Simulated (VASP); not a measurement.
# Cd (I4/mmm) in VASP: notebook, part 2 of 2

VASP 6.6.1.

## (3) Single point, PBE (22.30 Å³/atom)

The input, INCAR:

```
SYSTEM = Cd
PREC = Accurate
ENCUT = 520
EDIFF = 1E-6
ISMEAR = 0
SIGMA = 0.15
LREAL = .FALSE.
LASPH = .TRUE.
NELM = 80
ALGO = Normal
ISIF = 2
LWAVE = .FALSE.
LCHARG = .TRUE.
GGA = PE
LELF = .TRUE.
LVHAR = .TRUE.
NBANDS = 12
```

The input, KPOINTS:

```
Automatic mesh
0
G
  18 18 18
  0 0 0
```

The input, POSCAR:

```
Cd
1.0
    0.0000000000      2.4132996184      1.9142292573
    2.4132996184      0.0000000000      1.9142292573
    2.4132996184      2.4132996184      0.0000000000
Cd
1
Direct
    0.0000000000      0.0000000000      0.0000000000
```

Potentials or basis: VASP PAW PBE potentials, release 64 (Cd).

Started as:

```bash
$ cat potpaw_PBE.64/Cd/POTCAR > POTCAR
$ mpirun -np 1 vasp_std > vasp.out
```

OUTCAR:

```text
SYSTEM = Cd
   PREC = Accurate
   ENCUT = 520
   EDIFF = 1E-6
   ISMEAR = 0
   LREAL = .FALSE.
   LASPH = .TRUE.
   NELM = 80
   ISIF = 2
   GGA = PE

 ion  position               nearest neighbor table
   1  0.000  0.000  0.000-

  LATTYP: Found a body centered tetragonal cell.
 ALAT       =     3.4129210504
 C/A-ratio  =     1.1217541977

  Lattice vectors:

 A1 = (   0.0000000000,  -2.4132996184,  -1.9142292573)
 A2 = (   0.0000000000,   2.4132996184,  -1.9142292573)
 A3 = (   2.4132996184,   0.0000000000,   1.9142292573)

Analysis of symmetry for initial positions (statically):
=====================================================================
 Subroutine PRICEL returns:
 Original cell was already a primitive cell.

 Routine SETGRP: Setting up the symmetry group for a
 body centered tetragonal supercell.

 Subroutine GETGRP returns: Found 16 space group operations
 (whereof 16 operations were pure point group operations)
 out of a pool of 16 trial point group operations.

The static configuration has the point symmetry D_4h.

Analysis of symmetry for dynamics (positions and initial velocities):
=====================================================================
 Subroutine PRICEL returns:
 Original cell was already a primitive cell.

 Routine SETGRP: Setting up the symmetry group for a
 body centered tetragonal supercell.

 Subroutine GETGRP returns: Found 16 space group operations
 (whereof 16 operations were pure point group operations)
 out of a pool of 16 trial point group operations.

The dynamic configuration has the point symmetry D_4h.

 Subroutine INISYM returns: Found 16 space group operations
 (whereof 16 operations are pure point group operations),
 and found     1 'primitive' translations

----------------------------------------------------------------------------------------

                                     Primitive cell

  volume of cell :      22.2970

  direct lattice vectors                    reciprocal lattice vectors
     0.000000000  2.413299618  1.914229257    -0.207185215  0.207185215  0.261201733
     2.413299618  0.000000000  1.914229257     0.207185215 -0.207185215  0.261201733
     2.413299618  2.413299618  0.000000000     0.207185215  0.207185215 -0.261201733

  length of vectors
     3.080306592  3.080306592  3.412921050     0.392527416  0.392527416  0.392527416

  position of ions in fractional coordinates (direct lattice)
     0.000000000  0.000000000  0.000000000

  ion indices of the primitive-cell ions
   primitive index   ion index
                 1           1

----------------------------------------------------------------------------------------

 KPOINTS: Automatic mesh

Automatic generation of k-mesh.
 Grid dimensions read from file:
 generate k-points for:   18   18   18

 Generating k-lattice:

  Cartesian coordinates                     Fractional coordinates (reciprocal lattice)
    -0.011510290  0.011510290  0.014511207     0.055555556  0.000000000  0.000000000
     0.011510290 -0.011510290  0.014511207     0.000000000  0.055555556  0.000000000
     0.011510290  0.011510290 -0.014511207    -0.000000000 -0.000000000  0.055555556

  Length of vectors
     0.021807079  0.021807079  0.021807079

  Shift w.r.t. Gamma in fractional coordinates (k-lattice)
     0.000000000  0.000000000  0.000000000

 Subroutine IBZKPT returns following result:
 ===========================================

 Found    480 irreducible k-points:

 Following reciprocal coordinates:
            Coordinates               Weight
  0.000000  0.000000  0.000000      1.000000
  0.055556  0.000000  0.000000      8.000000
  0.111111  0.000000  0.000000      8.000000
  0.166667  0.000000  0.000000      8.000000
  0.222222  0.000000  0.000000      8.000000
  0.277778  0.000000  0.000000      8.000000
[... 16 lines left out ...]
 -0.277778  0.055556  0.000000      8.000000
 -0.222222  0.055556  0.000000      8.000000
 [... further k-points ...]
   k-points           NKPTS =    480   k-points in BZ     NKDIM =    480   number of bands    NBANDS=     12
   number of dos      NEDOS =    301   number of ions     NIONS =      1
   total plane-waves  NPLWV =  16128
   dimension x,y,z NGX =    24 NGY =   24 NGZ =   28
   dimension x,y,z NGXF=    48 NGYF=   48 NGZF=   56
   ions per type =               1
   NGX,Y,Z   is equivalent  to a cutoff of  12.95, 12.95, 13.64 a.u.
   NGXF,Y,Z  is equivalent  to a cutoff of  25.91, 25.91, 27.28 a.u.
 SYSTEM =  Cd
   PREC   = accura    normal or accurate (medium, high low for compatibility)
   ISTART =      0    job   : 0-new  1-cont  2-samecut
   ICHARG =      2    charge: 1-file 2-atom 10-const
   ISPIN  =      1    spin polarized calculation?
   LNONCOLLINEAR =      F non collinear calculations
   LSORBIT =      F    spin-orbit coupling
   LASPH  =      T    aspherical Exc in radial PAW
   ENCUT  =  520.0 eV  38.22 Ry    6.18 a.u.   5.73  5.73  6.35*2*pi/ulx,y,z
   NELM   =     80;   NELMIN=  2; NELMDL= -5     # of ELM steps
   EDIFF  = 0.1E-05   stopping-criterion for ELM
   LREAL  =      F    real-space projection
   EDIFFG = 0.1E-04   stopping-criterion for IOM
   NSW    =      0    number of steps for IOM
   IBRION =     -1    ionic relax: 0-MD 1-quasi-New 2-CG
   NFREE  =      0    steps in history (QN), initial steepest desc. (CG)
   ISIF   =      2    stress and relaxation
   ISYM   =      2    0-nonsym 1-usesym 2-fastsym
   POTIM  = 0.5000    time-step for ionic-motion
   TEBEG  =    0.0;   TEEND  =   0.0 temperature during run
   PSTRESS=    0.0 pullay stress
   NELECT =      12.0000    total number of electrons
   NUPDOWN=      -1.0000    fix difference up-down
   EMIN   =  10.00;   EMAX   =-10.00  energy-range for DOS
   EFERMI =   0.00;   METHOD = LEGACY
   ISMEAR =     0;   SIGMA  =   0.15  broadening in eV -4-tet -1-fermi 0-gaus
   EFERMI_NEDOS =   21; number of points for ismear=-14 and -15
   IALGO  =     38    algorithm
   IMIX   =      4    mixing-type and parameters
     AMIX     =   0.40;   BMIX     =  1.00
     AMIX_MAG =   1.60;   BMIX_MAG =  1.00
  volume/ion in A,a.u.               =      22.30       150.47
  Fermi-wavevector in a.u.,A,eV,Ry     =   1.331639  2.516432 24.126692  1.773262
  Thomas-Fermi vector in A             =   2.460635
   LORBIT       =      0    0 simple, 1 ext, 2 COOP (PROOUT), +10 PAW based schemes
   GGA     = PE    functional components
   LHFCALC =     F    Hartree Fock is set to
   AEXX    =    0.0000 exact exchange contribution
   IVDW    =     0    specifies the selected vdW correction
   LEPSILON=     F    determine dielectric tensor
   LRPA    =     F    only Hartree local field effects (RPA)
 non-spin polarized calculation
 Gauss-broadening in eV      SIGMA  =   0.15
  energy-cutoff  :      520.00
  volume of cell :       22.30
 maximum number of plane-waves:       619
   NGX = 11   NGY = 11   NGZ = 13

 number of electron      12.0000003 magnetization

 Free energy of the ion-electron system (eV)
  ---------------------------------------------------
  ext. energy  EPLUGINS =         0.00000000
  ---------------------------------------------------
  free energy    TOTEN  =        -0.69755457 eV

  energy without entropy =       -0.69344495  energy(sigma->0) =       -0.69549976

 E-fermi :   2.7778     XC(G=0): -10.8751

 val. band max:        2.7469069513   @ k =   0.5000   0.0000   0.1111
 cond. band min:       2.7780796539   @ k =  -0.3889   0.1667   0.1111
 fundamental gap:      0.0311727025
 Fermi energy:         2.7778023060

 k-point     1 :       0.0000    0.0000    0.0000
  band No.  band energies     occupation
      1      -6.5177      2.00000
      2      -6.5177      2.00000
      3      -6.3092      2.00000
      4      -5.9887      2.00000
      5      -5.9408      2.00000
      6      -5.7916      2.00000
      7      17.2447      0.00000
      8      17.8927      0.00000
      9      17.8927      0.00000
     10      17.9920      0.00000
     11      20.4786      0.00000
     12      20.4786      0.00000
[... 331 lines left out ...]
 k-point    24 :      -0.2222    0.0556    0.0000
  band No.  band energies     occupation
      1      -6.5755      2.00000
      2      -6.5078      2.00000
      3      -6.0564      2.00000
      4      -6.0467      2.00000
      5      -5.8443      2.00000
      6      -4.3764      2.00000
      7      10.0435      0.00000
      8      15.5253      0.00000
      9      15.5357      0.00000
     10      16.7816      0.00000
     11      17.9299      0.00000
     12      18.3393      0.00000

 [... further k-points ...]

------------------------ aborting loop because EDIFF is reached ----------------------------------------

  FORCE on cell =-STRESS in cart. coord.  units (eV):
  Direction    XX          YY          ZZ          XY          YZ          ZX
  --------------------------------------------------------------------------------------
  -------------------------------------------------------------------------------------
  Total        0.1677623      0.1677623      0.5080887      0.0000000     -0.0000000      0.0000000
  in kB       12.0547611     12.0547611     36.5093129      0.0000000     -0.0000000      0.0000000
  external PRESSURE =      20.2062784 kB  Pullay stress =       0.0000000 kB

 VOLUME and BASIS-vectors are now :
 -----------------------------------------------------------------------------
  energy-cutoff  :      520.00
  volume of cell :       22.30
      direct lattice vectors                 reciprocal lattice vectors
     0.000000000  2.413299618  1.914229257    -0.207185215  0.207185215  0.261201733
     2.413299618  0.000000000  1.914229257     0.207185215 -0.207185215  0.261201733
     2.413299618  2.413299618  0.000000000     0.207185215  0.207185215 -0.261201733

 POSITION                                       TOTAL-FORCE (eV/Angst)
 -----------------------------------------------------------------------------------
      0.00000      0.00000      0.00000         0.000000      0.000000      0.000000
 -----------------------------------------------------------------------------------
    total drift:                               -0.000000     -0.000000      0.000000

  FREE ENERGIE OF THE ION-ELECTRON SYSTEM (eV)
  ---------------------------------------------------
  free  energy   TOTEN  =        -0.6975545704 eV

  energy  without entropy=       -0.6934449508  energy(sigma->0) =       -0.69549976
```

Run time: 2.1 min. Hardware: 1 thread of AMD EPYC 7R13, shared host; peak memory 0.24 GiB.

What came out:

| Property | Result |
| --- | --- |
| Free energy | -0.6976 eV |
| Pressure | 2.0 GPa |
| Band gap on the k mesh | zero (bands 6 and 7 overlap by 3.46 eV) |

## (4) Single point, PBE (22.30 Å³/atom)

The input, INCAR:

```
PREC     = Accurate       # precision mode
ENCUT    = 520            # plane-wave cutoff, eV
EDIFF    = 1E-6           # SCF threshold, eV
ISMEAR   = 0              # smearing method
SIGMA    = 0.15           # smearing width, eV
LREAL    = False          # projectors in reciprocal space
LASPH    = True           # aspherical terms in the spheres
NELM     = 100            # most SCF steps
ALGO     = Normal         # electronic algorithm
ISIF     = 2              # what is computed and relaxed
LWAVE    = False          # write WAVECAR
LCHARG   = False          # write CHGCAR
GGA      = PE             # functional
NBANDS   = 12             # bands
```

The input, KPOINTS:

```
Automatic mesh
0
Gamma
  18 18 18
```

The input, POSCAR:

```
Cd
1.0
    0.0000000000      2.2921800315      2.1218710552
    2.2921800315      0.0000000000      2.1218710552
    2.2921800315      2.2921800315      0.0000000000
Cd
1
Direct
    0.0000000000      0.0000000000      0.0000000000
```

Started as:

```bash
$ cat potpaw_PBE.64/Cd/POTCAR > POTCAR
$ mpirun -np 1 vasp_std > vasp.out
```

It took 1.9 min on 1 thread of AMD EPYC 7R13, shared host; peak memory 0.24 GiB.

Results (log left out):

| Item | Value |
| --- | --- |
| Free energy | -0.7323 eV |
| Pressure | 1.5 GPa |
| Band gap on the k mesh | zero (bands 6 and 7 overlap by 3.42 eV) |

Stress tensor (GPa, compression positive):
```
0.81 0.00 0.00
0.00 0.81 0.00
0.00 0.00 2.79
```

Levels at points of the mesh, in eV from the Fermi level:
```
           k point  band 4  band 5  band 6  band 7  band 8  band 9
(0.00, 0.00, 0.00)   -8.78   -8.65   -8.57   13.89   14.75   14.80
(0.50, 0.00, 0.00)   -8.36   -8.26   -2.24   -1.35   11.52   12.01
(0.50, 0.50, 0.00)   -8.21   -8.21   -0.04    2.39    5.91    5.91
(0.50, 0.00, 0.50)   -8.30   -8.16   -1.08    0.77    7.04    7.29
```

## (5) Single point, PBE (22.91 Å³/atom)

This run uses another cell than the first one, of 22.91 Å³/atom.

The input, INCAR:

```
ALGO = Fast ; EDIFF = 1E-6
ENCUT = 520 ; GGA = PE
ISIF = 2 ; ISMEAR = 0
LASPH = True ; LCHARG = False
LREAL = False ; LWAVE = False
NBANDS = 12 ; NELM = 80
PREC = Accurate ; SIGMA = 0.15
```

The input, KPOINTS:

```
k-points
0
Gamma
  18 18 18
```

The input, POSCAR:

```
Cd
1.0
    0.0000000000      2.3732315045      2.0336220762
    2.3732315045      0.0000000000      2.0336220762
    2.3732315045      2.3732315045      0.0000000000
Cd
1
Direct
    0.0000000000      0.0000000000      0.0000000000
```

Started as:

```bash
$ cat potpaw_PBE.64/Cd/POTCAR > POTCAR
$ mpirun -np 1 vasp_std > vasp.out
```

Wall time 2.3 min (1 thread of AMD EPYC 7R13, shared host); peak memory 0.24 GiB.

Results (log left out):

```
Free energy            : -0.7197 eV
Pressure               : 0.5 GPa
Band gap on the k mesh : zero (bands 6 and 7 overlap by 3.33 eV)
```

Stress tensor (GPa, compression positive):
```
-0.22  0.00  0.00
 0.00 -0.22  0.00
 0.00  0.00  2.02
```

Levels at points of the mesh, in eV from the Fermi level:
```csv
k point,band 4,band 5,band 6,band 7,band 8,band 9
"(0.00, 0.00, 0.00)",-8.77,-8.49,-8.46,14.01,14.61,14.69
"(0.50, 0.00, 0.00)",-8.40,-8.20,-2.11,-1.33,10.56,11.25
"(0.50, 0.50, 0.00)",-8.20,-8.20,0.82,3.36,5.09,5.09
"(0.50, 0.00, 0.50)",-8.36,-8.12,-1.31,0.19,7.37,7.85
```

## (6) Summary

| cell | gap on the mesh (eV) | pressure (GPa) |
| --- | --- | --- |
| a = 3.097, b = 3.097, c = 3.326 Å, angles 57.5, 57.5, 65.0°, 1 atom | none | 1.7 |
| a = 3.080, b = 3.080, c = 3.413 Å, angles 56.4, 56.4, 67.3°, 1 atom | none | 2.0 |
| a = 3.124, b = 3.124, c = 3.242 Å, angles 58.7, 58.7, 62.5°, 1 atom | none | 1.5 |
| a = 3.125, b = 3.125, c = 3.356 Å, angles 57.5, 57.5, 65.0°, 1 atom | none | 0.5 |

Alike in all rows: task single point; level PBE; potentials or basis VASP PAW PBE potentials, release 64 (Cd); no spin polarisation; k mesh 18 × 18 × 18; cutoff (eV) 520; smearing gaussian 0.15 eV.

Absolute energies hang on the potentials; compare differences alone.

The gap in the log of VASP goes by the Fermi energy; the results here count the filled bands.